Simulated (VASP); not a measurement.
# Nb (P6/mmm) in VASP: notebook

The runs below take Nb through single point, with revPBE.

Everything below comes from runs of VASP 6.6.1. Logs are shortened: lines on timing, memory, paths and dates and some standing lists are left out, and cuts for length are marked.

### 1 The cell of the first run

Symmetry: P6/mmm, No. 191, hexagonal system. The conventional cell has a = 4.968 Å, b = 4.968 Å, c = 2.735 Å, α = 90.00°, β = 90.00°, γ = 120.00°. Within 3.6 Å of Nb (site symmetry 6/mmm) lie 14 Nb at 2.73 to 3.18 Å. Nb (site symmetry -6m2) has 11 Nb at 2.73 to 3.18 Å within 3.6 Å.

This isn't the form of Nb at room conditions, which is bcc.

### 2 Single point, revPBE (19.48 Å³/atom)

INCAR

```
SYSTEM = Nb
ALGO = Normal
EDIFF = 1E-6
ENCUT = 520
GGA = RE
ISIF = 2
ISMEAR = -1
LASPH = .TRUE.
LCHARG = .TRUE.
LELF = .TRUE.
LREAL = .FALSE.
LVHAR = .TRUE.
LWAVE = .FALSE.
NBANDS = 26
NELM = 80
PREC = Accurate
SIGMA = 0.1
```

KPOINTS

```
k-points
0
G
  9 9 13
  0 0 0
```

POSCAR

```
Nb
1.0
    4.9680851605      0.0000000000      0.0000000000
   -2.4840425802      4.3024879571      0.0000000000
    0.0000000000      0.0000000000      2.7345292571
Nb
3
Direct
    1.0000000000      1.0000000000      0.0000000000
    0.3333333333      0.6666666667      0.5000000000
    0.6666666667      0.3333333333      0.5000000000
```

Potentials or basis: VASP PAW PBE potentials, release 64 (Nb_sv).

Launch:

```
$ cat potpaw_PBE.64/Nb_sv/POTCAR > POTCAR
$ mpirun -np 1 vasp_std > vasp.out
```

OUTCAR:

```text
SYSTEM = Nb
   EDIFF = 1E-6
   ENCUT = 520
   GGA = RE
   ISIF = 2
   ISMEAR = -1
   LASPH = .TRUE.
   LREAL = .FALSE.
   NELM = 80
   PREC = Accurate

 ion  position               nearest neighbor table
   1  0.000  0.000  0.000-
   2  0.333  0.667  0.500-   3 2.87   3 2.87   3 2.87
   3  0.667  0.333  0.500-   2 2.87   2 2.87   2 2.87

  LATTYP: Found a hexagonal cell.
 ALAT       =     4.9680851605
 C/A-ratio  =     0.5504191592

  Lattice vectors:

 A1 = (   4.9680851605,   0.0000000000,   0.0000000000)
 A2 = (  -2.4840425802,   4.3024879571,   0.0000000000)
 A3 = (   0.0000000000,   0.0000000000,   2.7345292571)

Analysis of symmetry for initial positions (statically):
=====================================================================
 Subroutine PRICEL returns:
 Original cell was already a primitive cell.

 Routine SETGRP: Setting up the symmetry group for a
 hexagonal supercell.

 Subroutine GETGRP returns: Found 24 space group operations
 (whereof 24 operations were pure point group operations)
 out of a pool of 24 trial point group operations.

The static configuration has the point symmetry D_6h.

Analysis of symmetry for dynamics (positions and initial velocities):
=====================================================================
 Subroutine PRICEL returns:
 Original cell was already a primitive cell.

 Routine SETGRP: Setting up the symmetry group for a
 hexagonal supercell.

 Subroutine GETGRP returns: Found 24 space group operations
 (whereof 24 operations were pure point group operations)
 out of a pool of 24 trial point group operations.

The dynamic configuration has the point symmetry D_6h.

 Subroutine INISYM returns: Found 24 space group operations
 (whereof 24 operations are pure point group operations),
 and found     1 'primitive' translations

----------------------------------------------------------------------------------------

                                     Primitive cell

  volume of cell :      58.4509

  direct lattice vectors                    reciprocal lattice vectors
     4.968085161  0.000000000  0.000000000     0.201284794  0.116211830  0.000000000
    -2.484042580  4.302487957  0.000000000     0.000000000  0.232423660  0.000000000
     0.000000000  0.000000000  2.734529257     0.000000000  0.000000000  0.365693655

  length of vectors
     4.968085161  4.968085160  2.734529257     0.232423660  0.232423660  0.365693655

  position of ions in fractional coordinates (direct lattice)
     0.000000000  0.000000000  0.000000000
     0.333333333  0.666666667  0.500000000
     0.666666667  0.333333333  0.500000000

  ion indices of the primitive-cell ions
   primitive index   ion index
                 1           1
                 2           2
                 3           3

----------------------------------------------------------------------------------------

 KPOINTS: k-points

Automatic generation of k-mesh.
 Grid dimensions read from file:
 generate k-points for:    9    9   13

 Generating k-lattice:

  Cartesian coordinates                     Fractional coordinates (reciprocal lattice)
     0.022364977  0.012912426  0.000000000     0.111111111  0.000000000  0.000000000
     0.000000000  0.025824851  0.000000000     0.000000000  0.111111111  0.000000000
     0.000000000  0.000000000  0.028130281     0.000000000  0.000000000  0.076923077

  Length of vectors
     0.025824851  0.025824851  0.028130281

  Shift w.r.t. Gamma in fractional coordinates (k-lattice)
     0.000000000  0.000000000  0.000000000

 Subroutine IBZKPT returns following result:
 ===========================================

 Found     84 irreducible k-points:

 Following reciprocal coordinates:
            Coordinates               Weight
  0.000000  0.000000  0.000000      1.000000
  0.111111  0.000000  0.000000      6.000000
  0.222222  0.000000  0.000000      6.000000
  0.333333 -0.000000  0.000000      6.000000
  0.444444  0.000000  0.000000      6.000000
  0.111111  0.111111  0.000000      6.000000
[... 16 lines left out ...]
  0.333333  0.222222  0.076923     24.000000
  0.333333  0.333333  0.076923      4.000000
 [... further k-points ...]
   k-points           NKPTS =     84   k-points in BZ     NKDIM =     84   number of bands    NBANDS=     26
   number of dos      NEDOS =    301   number of ions     NIONS =      3
   total plane-waves  NPLWV =  32000
   dimension x,y,z NGX =    40 NGY =   40 NGZ =   20
   dimension x,y,z NGXF=    80 NGYF=   80 NGZF=   40
   ions per type =               3
   NGX,Y,Z   is equivalent  to a cutoff of  13.39, 13.39, 12.16 a.u.
   NGXF,Y,Z  is equivalent  to a cutoff of  26.77, 26.77, 24.32 a.u.
 SYSTEM =  Nb
   PREC   = accura    normal or accurate (medium, high low for compatibility)
   ISTART =      0    job   : 0-new  1-cont  2-samecut
   ICHARG =      2    charge: 1-file 2-atom 10-const
   ISPIN  =      1    spin polarized calculation?
   LNONCOLLINEAR =      F non collinear calculations
   LSORBIT =      F    spin-orbit coupling
   LASPH  =      T    aspherical Exc in radial PAW
   ENCUT  =  520.0 eV  38.22 Ry    6.18 a.u.   9.24  9.24  5.08*2*pi/ulx,y,z
   NELM   =     80;   NELMIN=  2; NELMDL= -5     # of ELM steps
   EDIFF  = 0.1E-05   stopping-criterion for ELM
   LREAL  =      F    real-space projection
   EDIFFG = 0.1E-04   stopping-criterion for IOM
   NSW    =      0    number of steps for IOM
   IBRION =     -1    ionic relax: 0-MD 1-quasi-New 2-CG
   NFREE  =      0    steps in history (QN), initial steepest desc. (CG)
   ISIF   =      2    stress and relaxation
   ISYM   =      2    0-nonsym 1-usesym 2-fastsym
   POTIM  = 0.5000    time-step for ionic-motion
   TEBEG  =    0.0;   TEEND  =   0.0 temperature during run
   PSTRESS=    0.0 pullay stress
   NELECT =      39.0000    total number of electrons
   NUPDOWN=      -1.0000    fix difference up-down
   EMIN   =  10.00;   EMAX   =-10.00  energy-range for DOS
   EFERMI =   0.00;   METHOD = LEGACY
   ISMEAR =    -1;   SIGMA  =   0.10  broadening in eV -4-tet -1-fermi 0-gaus
   EFERMI_NEDOS =   21; number of points for ismear=-14 and -15
   IALGO  =     38    algorithm
   IMIX   =      4    mixing-type and parameters
     AMIX     =   0.40;   BMIX     =  1.00
     AMIX_MAG =   1.60;   BMIX_MAG =  1.00
  volume/ion in A,a.u.               =      19.48       131.48
  Fermi-wavevector in a.u.,A,eV,Ry     =   1.430538  2.703324 27.843477  2.046438
  Thomas-Fermi vector in A             =   2.550372
   LORBIT       =      0    0 simple, 1 ext, 2 COOP (PROOUT), +10 PAW based schemes
   GGA     = RE    functional components
   LHFCALC =     F    Hartree Fock is set to
   AEXX    =    0.0000 exact exchange contribution
   IVDW    =     0    specifies the selected vdW correction
   LEPSILON=     F    determine dielectric tensor
   LRPA    =     F    only Hartree local field effects (RPA)
 non-spin polarized calculation
  energy-cutoff  :      520.00
  volume of cell :       58.45
 maximum number of plane-waves:      1590
 NGX is ok and might be reduce to    40

 number of electron      38.9999997 magnetization

 Free energy of the ion-electron system (eV)
  ---------------------------------------------------
  ext. energy  EPLUGINS =         0.00000000
  ---------------------------------------------------
  free energy    TOTEN  =       -28.84522874 eV

  energy without entropy =      -28.73548584  energy(sigma->0) =      -28.79035729

 E-fermi :  10.3814     XC(G=0): -12.0354

 val. band max:       10.3811802008   @ k =   0.2222   0.2222   0.3077
 cond. band min:      10.3864074636   @ k =   0.2222   0.2222   0.2308
 fundamental gap:      0.0052272628
 Fermi energy:        10.3814088082

 k-point     1 :       0.0000    0.0000    0.0000
  band No.  band energies     occupation
      1     -44.3630      2.00000
      2     -44.2291      2.00000
      3     -44.1667      2.00000
      4     -20.6327      2.00000
      5     -20.6327      2.00000
      6     -20.4706      2.00000
[... 18 lines left out ...]
     25      13.1478      0.00000
     26      13.1478      0.00000

 k-point     2 :       0.1111    0.0000    0.0000
  band No.  band energies     occupation
      1     -44.3572      2.00000
      2     -44.2310      2.00000
      3     -44.1708      2.00000
      4     -20.6812      2.00000
      5     -20.6614      2.00000
      6     -20.4141      2.00000
[... 18 lines left out ...]
     25      13.5108      0.00000
     26      13.5503      0.00000

 k-point     3 :       0.2222    0.0000    0.0000
  band No.  band energies     occupation
      1     -44.3408      2.00000
      2     -44.2363      2.00000
      3     -44.1824      2.00000
      4     -20.7549      2.00000
      5     -20.6738      2.00000
      6     -20.3171      2.00000
[... 18 lines left out ...]
     25      13.9022      0.00000
     26      14.0246      0.00000

 k-point     4 :       0.3333   -0.0000    0.0000
  band No.  band energies     occupation
      1     -44.3165      2.00000
      2     -44.2456      2.00000
      3     -44.1978      2.00000
      4     -20.8124      2.00000
      5     -20.6288      2.00000
      6     -20.2274      2.00000
[... 18 lines left out ...]
     25      14.1692      0.00000
     26      14.3108      0.00000
[... 496 lines left out ...]
      1     -44.2937      2.00000
      2     -44.2384      2.00000
      3     -44.1999      2.00000
      4     -20.7451      2.00000
      5     -20.6624      2.00000
      6     -20.2910      2.00000
[... 18 lines left out ...]
     25      13.4954      0.00000
     26      14.3773      0.00000

 k-point    23 :       0.3333    0.2222    0.0769
  band No.  band energies     occupation
      1     -44.2715      2.00000
      2     -44.2453      2.00000
      3     -44.2154      2.00000
      4     -20.7448      2.00000
      5     -20.5892      2.00000
      6     -20.4333      2.00000
[... 18 lines left out ...]
     25      13.1681      0.00000
     26      13.9796      0.00000

 k-point    24 :       0.3333    0.3333    0.0769
  band No.  band energies     occupation
      1     -44.2637      2.00000
      2     -44.2343      2.00000
      3     -44.2343      2.00000
      4     -20.7023      2.00000
      5     -20.5476      2.00000
      6     -20.5476      2.00000
[... 18 lines left out ...]
     25      13.5738      0.00000
     26      13.5852      0.00000

 [... further k-points ...]

------------------------ aborting loop because EDIFF is reached ----------------------------------------

  FORCE on cell =-STRESS in cart. coord.  units (eV):
  Direction    XX          YY          ZZ          XY          YZ          ZX
  --------------------------------------------------------------------------------------
  -------------------------------------------------------------------------------------
  Total       -1.9986564     -1.9986564     -2.5902132     -0.0000000      0.0000000     -0.0000000
  in kB      -54.7844687    -54.7844687    -70.9994249     -0.0000000      0.0000000     -0.0000000
  external PRESSURE =     -60.1894541 kB  Pullay stress =       0.0000000 kB

 VOLUME and BASIS-vectors are now :
 -----------------------------------------------------------------------------
  energy-cutoff  :      520.00
  volume of cell :       58.45
      direct lattice vectors                 reciprocal lattice vectors
     4.968085161  0.000000000  0.000000000     0.201284794  0.116211830  0.000000000
    -2.484042580  4.302487957  0.000000000     0.000000000  0.232423660  0.000000000
     0.000000000  0.000000000  2.734529257     0.000000000  0.000000000  0.365693655

 POSITION                                       TOTAL-FORCE (eV/Angst)
 -----------------------------------------------------------------------------------
      0.00000      0.00000      0.00000         0.000000      0.000000      0.000000
     -0.00000      2.86833      1.36726        -0.000000     -0.000000     -0.000000
      2.48404      1.43416      1.36726         0.000000      0.000000      0.000000
 -----------------------------------------------------------------------------------
    total drift:                                0.000000     -0.000000      0.000000

  FREE ENERGIE OF THE ION-ELECTRON SYSTEM (eV)
  ---------------------------------------------------
  free  energy   TOTEN  =       -28.8452287370 eV

  energy  without entropy=      -28.7354858398  energy(sigma->0) =      -28.79035729
```

It took 60 s on 1 thread of Intel Xeon 6975P-C (Granite Rapids), shared host; peak memory 0.23 GiB.

What came out:

```yaml
Free_energy: -28.8452 eV
Pressure: -6.0 GPa
Band_gap_on_the_k_mesh: zero (an odd number of electrons rules out a gap without spin polarisation)
```

Stress tensor (GPa, compression positive):
```
-5.48  0.00  0.00
 0.00 -5.48  0.00
 0.00  0.00 -7.10
```

Levels at points of the mesh, in eV from the Fermi level:
```
           k point  band 17  band 18  band 19  band 20  band 21  band 22  band 23  band 24
(0.00, 0.00, 0.00)    -1.17    -1.17    -1.17    -0.91     0.61     0.61     2.74     2.74
```

Caveat: the cell stands under tension; the PAW data sets were made with another functional, which shifts forces and pressure a little.

[end of part 1 of 2]
